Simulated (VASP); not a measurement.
# Ga3Mo (Fm-3m) in VASP: single point with PBE

Aim: the single point of Ga3Mo with PBE.

Program: VASP 6.6.1. These are calculated values, not measurements. Logs are shortened: lines on timing, memory, paths and dates and some standing lists are left out, and cuts for length are marked.

**1. The cell of the first run**

It takes space group Fm-3m (No. 225, cubic). The conventional cell has a = 6.384 Å, b = 6.384 Å, c = 6.384 Å, α = 90.00°, β = 90.00°, γ = 90.00°. Ga (site symmetry m-3m) has 8 Ga at 2.76 Å and 6 Mo at 3.19 Å within 3.6 Å. Within 3.6 Å of Ga (site symmetry -43m) lie 10 Ga at 2.76 to 3.19 Å and 4 Mo at 2.76 Å. Mo (site symmetry m-3m) has 14 Ga at 2.76 to 3.19 Å within 3.6 Å.

The cell was generated, and may not be a known phase.

**2. Single point, PBE**

The input, INCAR:

```
ALGO = Normal ; EDIFF = 1E-6
ENCUT = 500 ; GGA = PE
GGA_COMPAT = F ; ISIF = 2
ISMEAR = 0 ; LASPH = T
LCHARG = F ; LREAL = F
LWAVE = F ; NBANDS = 34
NELM = 120 ; PREC = Accurate
SIGMA = 0.2
```

The input, KPOINTS:

```
k-points
0
Gamma
  5 5 5
```

The input, POSCAR:

```
Ga3Mo
1.0
    0.0000000000      3.1918491537      3.1918491537
    3.1918491537      0.0000000000      3.1918491537
    3.1918491537      3.1918491537      0.0000000000
Ga Mo
3 1
Direct
    0.5000000000      0.5000000000      0.5000000000
    0.2500000000      0.2500000000      0.2500000000
    0.7500000000      0.7500000000      0.7500000000
    0.0000000000      0.0000000000      0.0000000000
```

Potentials or basis: VASP PAW PBE potentials, release 64 (Ga_d, Mo_sv).

Command:

```sh
$ cat potpaw_PBE.64/Ga_d/POTCAR potpaw_PBE.64/Mo_sv/POTCAR > POTCAR
$ mpirun -np 1 vasp_std > vasp.out
```

OUTCAR:

```text
EDIFF = 1E-6
   ENCUT = 500
   GGA = PE
   ISIF = 2
   ISMEAR = 0
   LASPH = T
   LREAL = F
   NELM = 120
   PREC = Accurate

 ion  position               nearest neighbor table
   1  0.500  0.500  0.500-   2 2.76   2 2.76   2 2.76   2 2.76   3 2.76   3 2.76   3 2.76   3 2.76
                             4 3.19   4 3.19   4 3.19   4 3.19   4 3.19   4 3.19
   2  0.250  0.250  0.250-   4 2.76   4 2.76   4 2.76   1 2.76   4 2.76   1 2.76   1 2.76   1 2.76

   3  0.750  0.750  0.750-   1 2.76   1 2.76   1 2.76   1 2.76   4 2.76   4 2.76   4 2.76   4 2.76

   4  0.000  0.000  0.000-   3 2.76   3 2.76   3 2.76   2 2.76   3 2.76   2 2.76   2 2.76   2 2.76
                             1 3.19   1 3.19   1 3.19   1 3.19   1 3.19   1 3.19

  LATTYP: Found a face centered cubic cell.
 ALAT       =     6.3836983074

  Lattice vectors:

 A1 = (   0.0000000000,   3.1918491537,   3.1918491537)
 A2 = (   3.1918491537,   0.0000000000,   3.1918491537)
 A3 = (   3.1918491537,   3.1918491537,   0.0000000000)

Analysis of symmetry for initial positions (statically):
=====================================================================
 Subroutine PRICEL returns:
 Original cell was already a primitive cell.

 Routine SETGRP: Setting up the symmetry group for a
 face centered cubic supercell.

 Subroutine GETGRP returns: Found 48 space group operations
 (whereof 48 operations were pure point group operations)
 out of a pool of 48 trial point group operations.

The static configuration has the point symmetry O_h .

Analysis of symmetry for dynamics (positions and initial velocities):
=====================================================================
 Subroutine PRICEL returns:
 Original cell was already a primitive cell.

 Routine SETGRP: Setting up the symmetry group for a
 face centered cubic supercell.

 Subroutine GETGRP returns: Found 48 space group operations
 (whereof 48 operations were pure point group operations)
 out of a pool of 48 trial point group operations.

The dynamic configuration has the point symmetry O_h .

 Subroutine INISYM returns: Found 48 space group operations
 (whereof 48 operations are pure point group operations),
 and found     1 'primitive' translations

----------------------------------------------------------------------------------------

[... 79 lines left out ...]
   ENCUT  =  500.0 eV  36.75 Ry    6.06 a.u.   8.23  8.23  8.23*2*pi/ulx,y,z
   NELM   =    120;   NELMIN=  2; NELMDL= -5     # of ELM steps
   EDIFF  = 0.1E-05   stopping-criterion for ELM
   LREAL  =      F    real-space projection
   EDIFFG = 0.1E-04   stopping-criterion for IOM
   NSW    =      0    number of steps for IOM
   IBRION =     -1    ionic relax: 0-MD 1-quasi-New 2-CG
   NFREE  =      0    steps in history (QN), initial steepest desc. (CG)
   ISIF   =      2    stress and relaxation
   ISYM   =      2    0-nonsym 1-usesym 2-fastsym
   POTIM  = 0.5000    time-step for ionic-motion
   TEBEG  =    0.0;   TEEND  =   0.0 temperature during run
   PSTRESS=    0.0 pullay stress
   NELECT =      53.0000    total number of electrons
   NUPDOWN=      -1.0000    fix difference up-down
   EMIN   =  10.00;   EMAX   =-10.00  energy-range for DOS
   EFERMI =   0.00;   METHOD = LEGACY
   ISMEAR =     0;   SIGMA  =   0.20  broadening in eV -4-tet -1-fermi 0-gaus
   EFERMI_NEDOS =   21; number of points for ismear=-14 and -15
   IALGO  =     38    algorithm
   IMIX   =      4    mixing-type and parameters
     AMIX     =   0.40;   BMIX     =  1.00
     AMIX_MAG =   1.60;   BMIX_MAG =  1.00
  volume/ion in A,a.u.               =      16.26       109.72
  Fermi-wavevector in a.u.,A,eV,Ry     =   1.529142  2.889659 31.814158  2.338275
  Thomas-Fermi vector in A             =   2.636804
   LORBIT       =      0    0 simple, 1 ext, 2 COOP (PROOUT), +10 PAW based schemes
   GGA     = PE    functional components
   LHFCALC =     F    Hartree Fock is set to
   AEXX    =    0.0000 exact exchange contribution
   IVDW    =     0    specifies the selected vdW correction
   LEPSILON=     F    determine dielectric tensor
   LRPA    =     F    only Hartree local field effects (RPA)
 non-spin polarized calculation
 Gauss-broadening in eV      SIGMA  =   0.20
  energy-cutoff  :      500.00
  volume of cell :       65.04
 maximum number of plane-waves:      1661
 NGX is ok and might be reduce to    36

 number of electron      53.0000029 magnetization

 Free energy of the ion-electron system (eV)
  ---------------------------------------------------
  ext. energy  EPLUGINS =         0.00000000
  ---------------------------------------------------
  free energy    TOTEN  =       -17.96835430 eV

  energy without entropy =      -17.90145112  energy(sigma->0) =      -17.93490271

 E-fermi :   8.2382     XC(G=0): -12.1388

 val. band max:        8.2064450493   @ k =  -0.4000   0.2000   0.0000
 cond. band min:       8.3901402067   @ k =  -0.2000   0.2000   0.0000
 fundamental gap:      0.1836951574
 Fermi energy:         8.2381973071

 k-point     1 :       0.0000    0.0000    0.0000
  band No.  band energies     occupation
      1     -52.2038      2.00000
      2     -26.3444      2.00000
      3     -26.3444      2.00000
      4     -26.3444      2.00000
      5      -7.1070      2.00000
      6      -7.1070      2.00000
[... 359 lines left out ...]
     33      14.1838      0.00000
     34      15.9431      0.00000

------------------------ aborting loop because EDIFF is reached ----------------------------------------

  FORCE on cell =-STRESS in cart. coord.  units (eV):
  Direction    XX          YY          ZZ          XY          YZ          ZX
  --------------------------------------------------------------------------------------
  -------------------------------------------------------------------------------------
  Total        0.0883549      0.0883549      0.0883549     -0.0000000      0.0000000      0.0000000
  in kB        2.1766268      2.1766268      2.1766268     -0.0000000      0.0000000      0.0000000
  external PRESSURE =       2.1766268 kB  Pullay stress =       0.0000000 kB

 VOLUME and BASIS-vectors are now :
 -----------------------------------------------------------------------------
  energy-cutoff  :      500.00
  volume of cell :       65.04
      direct lattice vectors                 reciprocal lattice vectors
     0.000000000  3.191849154  3.191849154    -0.156649007  0.156649007  0.156649007
     3.191849154  0.000000000  3.191849154     0.156649007 -0.156649007  0.156649007
     3.191849154  3.191849154  0.000000000     0.156649007  0.156649007 -0.156649007

 POSITION                                       TOTAL-FORCE (eV/Angst)
 -----------------------------------------------------------------------------------
      3.19185      3.19185      3.19185         0.000000     -0.000000      0.000000
      1.59592      1.59592      1.59592        -0.000000     -0.000000     -0.000000
      4.78777      4.78777      4.78777         0.000000      0.000000      0.000000
      0.00000      0.00000      0.00000         0.000000     -0.000000      0.000000
 -----------------------------------------------------------------------------------
    total drift:                                0.000000      0.000000      0.000000

  FREE ENERGIE OF THE ION-ELECTRON SYSTEM (eV)
  ---------------------------------------------------
  free  energy   TOTEN  =       -17.9683543040 eV

  energy  without entropy=      -17.9014511187  energy(sigma->0) =      -17.93490271
```

OSZICAR:

```text
N       E                     dE             d eps       ncg     rms          rms(c)
DAV:   1     0.482744831262E+03    0.48274E+03   -0.24137E+04   728   0.278E+03
DAV:   2     0.362307738490E+02   -0.44651E+03   -0.43595E+03   712   0.598E+02
DAV:   3    -0.164178591308E+02   -0.52649E+02   -0.51144E+02   770   0.167E+02
DAV:   4    -0.184230007312E+02   -0.20051E+01   -0.19806E+01   848   0.343E+01
DAV:   5    -0.184694792052E+02   -0.46478E-01   -0.46416E-01   838   0.536E+00    0.966E+00
DAV:   6    -0.181539630338E+02    0.31552E+00   -0.29166E+00   732   0.135E+01    0.315E+00
DAV:   7    -0.180144460364E+02    0.13952E+00   -0.10679E+00   832   0.702E+00    0.274E+00
DAV:   8    -0.179710763321E+02    0.43370E-01   -0.16969E-01   732   0.294E+00    0.549E-01
DAV:   9    -0.179684573252E+02    0.26190E-02   -0.95687E-03   836   0.163E+00    0.164E-01
DAV:  10    -0.179683593613E+02    0.97964E-04   -0.20945E-03   774   0.689E-01    0.827E-02
DAV:  11    -0.179683485602E+02    0.10801E-04   -0.35417E-04   870   0.196E-01    0.179E-02
DAV:  12    -0.179683529550E+02   -0.43949E-05   -0.29224E-05   986   0.877E-02    0.883E-03
DAV:  13    -0.179683545570E+02   -0.16020E-05   -0.79274E-06   770   0.302E-02    0.260E-03
DAV:  14    -0.179683543040E+02    0.25297E-06   -0.17737E-06   484   0.209E-02
   1 F= -.17968354E+02 E0= -.17934903E+02  d E =-.669032E-01
```

stdout:

```text
POSCAR found type information on POSCAR GaMo
 POSCAR found :  2 types and       4 ions
 scaLAPACK will be used
 LDA part: xc-table for (Slater+PW92), standard interpolation
 POSCAR, INCAR and KPOINTS ok, starting setup
 FFT: planning ... GRIDC
 FFT: planning ... GRID_SOFT
 FFT: planning ... GRID
 WAVECAR not read
 entering main loop
```

It took 25 s on 1 thread of Intel Xeon 8481C, shared host; peak memory 0.2 GiB.

What came out:

```
Free energy            : -17.9684 eV
Pressure               : 0.2 GPa
Band gap on the k mesh : zero (an odd number of electrons rules out a gap without spin polarisation)
```

Levels at points of the mesh, in eV from the Fermi level:
```
           k point  band 23  band 24  band 25  band 26  band 27  band 28  band 29  band 30
(0.00, 0.00, 0.00)    -3.04    -1.95    -0.64    -0.64     0.42     0.43     0.43     0.43
```

The gap in the log of VASP goes by the Fermi energy; the results here count the filled bands.